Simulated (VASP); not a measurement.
# Mg2BeS3 (Cm) in VASP: a series of runs, part 2 of 3

VASP 6.6.1. The steps go on from the part before.

## (3) Relaxation of cell and atoms, PBEsol

This run uses another cell than the first one, of 21.24 Å³/atom.

File INCAR:

```
PREC = Accurate ; ENCUT = 600
EDIFF = 1E-7 ; ISMEAR = -1
SIGMA = 0.03 ; LREAL = False
LASPH = True ; NELM = 120
ALGO = Normal ; ISIF = 3
LWAVE = False ; LCHARG = False
GGA = PS ; IBRION = 2
NSW = 100 ; EDIFFG = -0.01
GGA_COMPAT = False ; NELMIN = 4
```

File KPOINTS:

```
Automatic mesh
0
Gamma
  6 6 4
```

File POSCAR:

```
Mg2BeS3
1.0
    5.3139039900     -2.2455951500      0.0000000000
    5.3139039900      2.2455951500      0.0000000000
   -5.0847908200      0.0000000000      5.3392060800
Mg Be S
2 1 3
Direct
    0.5419178100      0.5419178100      0.7920915200
    0.4568290600      0.4568290600      0.2079981300
    0.1668853700      0.1668853700      0.6059754900
    0.8399763600      0.8399763600      0.3971108400
    0.8347594800      0.8347594800      0.7788463300
    0.1596319300      0.1596319300      0.2179776900
```

Potentials or basis: VASP PAW PBE potentials, release 64 (Mg, Be, S).

On the command line:

```sh
cat potpaw_PBE.64/Mg/POTCAR potpaw_PBE.64/Be/POTCAR potpaw_PBE.64/S/POTCAR > POTCAR
mpirun -np 1 vasp_std > vasp.out
```

OUTCAR:

```text
PREC = Accurate
   ENCUT = 600
   EDIFF = 1E-7
   ISMEAR = -1
   LREAL = False
   LASPH = True
   NELM = 120
   ISIF = 3
   GGA = PS
   IBRION = 2
   NSW = 100
   EDIFFG = -0.01
   NELMIN = 4

 ion  position               nearest neighbor table
   1  0.542  0.542  0.792-   4 3.08   4 3.08   5 3.10   5 3.10   5 3.18
   2  0.457  0.457  0.208-   6 3.08   6 3.08   6 3.21
   3  0.167  0.167  0.606-
   4  0.840  0.840  0.397-   6 2.64   6 2.64   1 3.08   1 3.08
   5  0.835  0.835  0.779-   6 2.64   1 3.10   1 3.10   1 3.18
   6  0.160  0.160  0.218-   4 2.64   4 2.64   5 2.64   2 3.08   2 3.08   2 3.21

  LATTYP: Found a base centered monoclinic cell.
 ALAT       =    10.6278079800
 B/A-ratio  =     0.4225885816
 C/A-ratio  =     0.6937530250
 COS(beta)  =    -0.6896432702

  Lattice vectors:

 A1 = (   5.3139039900,  -2.2455951500,   0.0000000000)
 A2 = (   5.3139039900,   2.2455951500,   0.0000000000)
 A3 = (  -5.0847908200,   0.0000000000,   5.3392060800)

Analysis of symmetry for initial positions (statically):
=====================================================================
 Subroutine PRICEL returns:
 Original cell was already a primitive cell.

 Routine SETGRP: Setting up the symmetry group for a
 base centered monoclinic supercell.

 Subroutine GETGRP returns: Found  2 space group operations
 (whereof  2 operations were pure point group operations)
 out of a pool of  4 trial point group operations.

The static configuration has the point symmetry C_1h.

Analysis of symmetry for dynamics (positions and initial velocities):
=====================================================================
 Subroutine PRICEL returns:
 Original cell was already a primitive cell.

 Routine SETGRP: Setting up the symmetry group for a
 base centered monoclinic supercell.

 Subroutine GETGRP returns: Found  2 space group operations
 (whereof  2 operations were pure point group operations)
 out of a pool of  4 trial point group operations.

The dynamic configuration has the point symmetry C_1h.

 Subroutine INISYM returns: Found  2 space group operations
 (whereof  2 operations are pure point group operations),
 and found     1 'primitive' translations

----------------------------------------------------------------------------------------

                                     Primitive cell

  volume of cell :     127.4242

  direct lattice vectors                    reciprocal lattice vectors
     5.313903990 -2.245595150  0.000000000     0.094092780 -0.222658123  0.089609222
     5.313903990  2.245595150  0.000000000     0.094092780  0.222658123  0.089609222
    -5.084790820  0.000000000  5.339206080     0.000000000  0.000000000  0.187293763

  length of vectors
     5.768905719  5.768905719  7.373073935     0.257798184  0.257798184  0.187293763

  position of ions in fractional coordinates (direct lattice)
     0.541917810  0.541917810  0.792091520
     0.456829060  0.456829060  0.207998130
     0.166885370  0.166885370  0.605975490
     0.839976360  0.839976360  0.397110840
     0.834759480  0.834759480  0.778846330
     0.159631930  0.159631930  0.217977690

  ion indices of the primitive-cell ions
   primitive index   ion index
                 1           1
                 2           2
                 3           3
                 4           4
                 5           5
                 6           6

----------------------------------------------------------------------------------------

 KPOINTS: Automatic mesh

Automatic generation of k-mesh.
 Grid dimensions read from file:
 generate k-points for:    6    6    4

 Generating k-lattice:

  Cartesian coordinates                     Fractional coordinates (reciprocal lattice)
     0.015682130 -0.037109687  0.014934870     0.166666667 -0.000000000  0.000000000
     0.015682130  0.037109687  0.014934870    -0.000000000  0.166666667  0.000000000
     0.000000000  0.000000000  0.046823441     0.000000000  0.000000000  0.250000000

  Length of vectors
     0.042966364  0.042966364  0.046823441

  Shift w.r.t. Gamma in fractional coordinates (k-lattice)
     0.000000000  0.000000000  0.000000000

 Subroutine IBZKPT returns following result:
 ===========================================

 Found     47 irreducible k-points:

 Following reciprocal coordinates:
            Coordinates               Weight
  0.000000  0.000000  0.000000      1.000000
  0.166667  0.000000  0.000000      4.000000
  0.333333  0.000000  0.000000      4.000000
  0.500000  0.000000  0.000000      2.000000
  0.166667  0.166667  0.000000      2.000000
  0.333333  0.166667  0.000000      4.000000
[... 16 lines left out ...]
 -0.333333  0.166667  0.250000      4.000000
 -0.166667  0.166667  0.250000      4.000000
 [... further k-points ...]
   k-points           NKPTS =     47   k-points in BZ     NKDIM =     47   number of bands    NBANDS=     16
   number of dos      NEDOS =    301   number of ions     NIONS =      6
   total plane-waves  NPLWV = 138240
   dimension x,y,z NGX =    48 NGY =   48 NGZ =   60
   dimension x,y,z NGXF=    96 NGYF=   96 NGZF=  120
   ions per type =               2   1   3
   NGX,Y,Z   is equivalent  to a cutoff of  13.83, 13.83, 13.53 a.u.
   NGXF,Y,Z  is equivalent  to a cutoff of  27.66, 27.66, 27.06 a.u.
 SYSTEM =  unknown system
   PREC   = accura    normal or accurate (medium, high low for compatibility)
   ISTART =      0    job   : 0-new  1-cont  2-samecut
   ICHARG =      2    charge: 1-file 2-atom 10-const
   ISPIN  =      1    spin polarized calculation?
   LNONCOLLINEAR =      F non collinear calculations
   LSORBIT =      F    spin-orbit coupling
   LASPH  =      T    aspherical Exc in radial PAW
   ENCUT  =  600.0 eV  44.10 Ry    6.64 a.u.  11.52 11.52 14.73*2*pi/ulx,y,z
   NELM   =    120;   NELMIN=  4; NELMDL= -5     # of ELM steps
   EDIFF  = 0.1E-06   stopping-criterion for ELM
   LREAL  =      F    real-space projection
   EDIFFG = -.1E-01   stopping-criterion for IOM
   NSW    =    100    number of steps for IOM
   IBRION =      2    ionic relax: 0-MD 1-quasi-New 2-CG
   NFREE  =      1    steps in history (QN), initial steepest desc. (CG)
   ISIF   =      3    stress and relaxation
   ISYM   =      2    0-nonsym 1-usesym 2-fastsym
   POTIM  = 0.5000    time-step for ionic-motion
   TEBEG  =    0.0;   TEEND  =   0.0 temperature during run
   PSTRESS=    0.0 pullay stress
   NELECT =      24.0000    total number of electrons
   NUPDOWN=      -1.0000    fix difference up-down
   EMIN   =  10.00;   EMAX   =-10.00  energy-range for DOS
   EFERMI =   0.00;   METHOD = LEGACY
   ISMEAR =    -1;   SIGMA  =   0.03  broadening in eV -4-tet -1-fermi 0-gaus
   EFERMI_NEDOS =   21; number of points for ismear=-14 and -15
   IALGO  =     38    algorithm
   IMIX   =      4    mixing-type and parameters
     AMIX     =   0.40;   BMIX     =  1.00
     AMIX_MAG =   1.60;   BMIX_MAG =  1.00
  volume/ion in A,a.u.               =      21.24       143.32
  Fermi-wavevector in a.u.,A,eV,Ry     =   0.938414  1.773346 11.981582  0.880621
  Thomas-Fermi vector in A             =   2.065624
   LORBIT       =      0    0 simple, 1 ext, 2 COOP (PROOUT), +10 PAW based schemes
   GGA     = PS    functional components
   LHFCALC =     F    Hartree Fock is set to
   AEXX    =    0.0000 exact exchange contribution
   IVDW    =     0    specifies the selected vdW correction
   LEPSILON=     F    determine dielectric tensor
   LRPA    =     F    only Hartree local field effects (RPA)
 conjugate gradient relaxation of ions
 non-spin polarized calculation
  energy-cutoff  :      600.00
  volume of cell :      127.42
 maximum number of plane-waves:      4275
 NGX is ok and might be reduce to    48

--------------------------------------- Ionic step        1  -------------------------------------------

 number of electron      24.0000000 magnetization

 Free energy of the ion-electron system (eV)
  ---------------------------------------------------
  ext. energy  EPLUGINS =         0.00000000
  ---------------------------------------------------
  free energy    TOTEN  =       -19.64117960 eV

  energy without entropy =      -19.63053826  energy(sigma->0) =      -19.63585893

------------------------ aborting loop because EDIFF is reached ----------------------------------------

  FORCE on cell =-STRESS in cart. coord.  units (eV):
  Direction    XX          YY          ZZ          XY          YZ          ZX
  --------------------------------------------------------------------------------------
  -------------------------------------------------------------------------------------
  Total       -9.1972313     -8.4243542     -5.7632820      0.0000000      0.0000000      0.4048695
  in kB     -115.6420676   -105.9242400    -72.4650516      0.0000000      0.0000000      5.0906561
  external PRESSURE =     -98.0104530 kB  Pullay stress =       0.0000000 kB
[... 1022 lines left out ...]
      5      -1.1874      2.00000
      6      -0.4495      2.00000
[... 8 lines left out ...]
     15       7.9287      0.00000
     16       9.2284      0.00000

 [... further k-points ...]

[... ionic steps 4 to 38 ...]

--------------------------------------- Ionic step       39  -------------------------------------------

 number of electron      24.0000000 magnetization

------------------------ aborting loop because EDIFF is reached ----------------------------------------
[... 75 lines left out ...]
--------------------------------------- Ionic step       41  -------------------------------------------

 number of electron      24.0000000 magnetization

 Free energy of the ion-electron system (eV)
  ---------------------------------------------------
  ext. energy  EPLUGINS =         0.00000000
  ---------------------------------------------------
  free energy    TOTEN  =       -27.38724788 eV

  energy without entropy =      -27.38724788  energy(sigma->0) =      -27.38724788

 E-fermi :   3.4535     XC(G=0):  -9.0451

 val. band max:        2.8287678836   @ k =   0.5000   0.5000   0.0000
 cond. band min:       5.3940720834   @ k =   0.5000   0.0000   0.0000
 fundamental gap:      2.5653041998
 Fermi energy:         3.4535239611
[... 489 lines left out ...]
  FREE ENERGIE OF THE ION-ELECTRON SYSTEM (eV)
  ---------------------------------------------------
  free  energy   TOTEN  =       -27.3872478792 eV

  energy  without entropy=      -27.3872478791  energy(sigma->0) =      -27.38724788

 reached required accuracy - stopping structural energy minimisation
```

Run time: 1.6 h. Hardware: 1 thread of Oxide Virtual Turin-like, shared host; peak memory 0.49 GiB.

Results:

| Item | Value |
| --- | --- |
| Free energy | -27.3872 eV |
| Relaxed volume | 18.94 Å³/atom |
| Relaxed cell | a = 6.838 Å, b = 6.838 Å, c = 6.209 Å, α = 125.23°, β = 125.23°, γ = 29.17° |
| Space group after relaxing (to 0.1 Å) | Cm (No. 8) |
| Energy gained by relaxing | 1291.0 meV/atom |
| Ionic steps | 41 |
| Pressure after relaxing | 0.0 GPa |
| Largest force after relaxing | 0.004 eV/Å |
| Band gap on the k mesh | 2.57 eV (least direct gap 3.09 eV) |

Forces on the atoms (eV/Å):
```
Mg  -0.002  0.000 -0.001
Mg   0.002  0.000  0.000
Be   0.002  0.000 -0.002
S    0.001  0.000  0.000
S   -0.004  0.000  0.002
S    0.000  0.000  0.001
```

The path:
```
step  energy change (eV)  largest force (eV/Å)  pressure (GPa)  volume (Å³)
   1              0.0000                3.2873           -9.80       127.42
   3             -2.8953                3.4054           11.70        85.82
   5             -3.6115                2.3816           19.14        83.26
   7             -5.8101                2.6800            1.53       103.68
   9             -6.3955                1.5290           -2.04       108.10
  11             -7.0630                1.1407           -1.41       106.79
  13             -7.3267                0.8247            0.96       103.20
  15             -7.4196                0.6922           -0.18       104.61
  17             -7.5283                0.4658           -1.02       106.67
  19             -7.6395                0.4713            0.83       105.65
  21             -7.6897                0.2702            0.86       106.56
  23             -7.7046                0.2289           -0.62       108.95
  25             -7.7178                0.0862            0.22       108.67
  27             -7.7314                0.1541            0.61       110.37
  29             -7.7383                0.1385           -0.28       112.91
  31             -7.7420                0.0843            0.09       112.84
  33             -7.7439                0.1225            0.00       113.21
  35             -7.7454                0.0729           -0.01       113.59
  37             -7.7460                0.0204            0.05       113.54
  39             -7.7460                0.0102           -0.04       113.69
  41             -7.7461                0.0044            0.01       113.63
```

Final structure:
```
Mg Be S
1.0
     6.48456   -1.72214    1.32060
     6.48456    1.72214    1.32060
    -4.62197    0.00000    4.14627
Mg Be S
2 1 3
Direct
  0.58794 0.58794 0.86198
  0.43549 0.43549 0.14161
  0.15242 0.15242 0.55454
  0.97527 0.97527 0.49172
  0.75485 0.75485 0.79064
  0.09403 0.09403 0.15951
```

Caveat: a cell axis changed by over 15 % at a fixed basis, so the end point is rough; the PAW data sets were made with another functional, which shifts forces and pressure a little. A k mesh can miss the band edges.

(Part 2 of 3 ends here.)
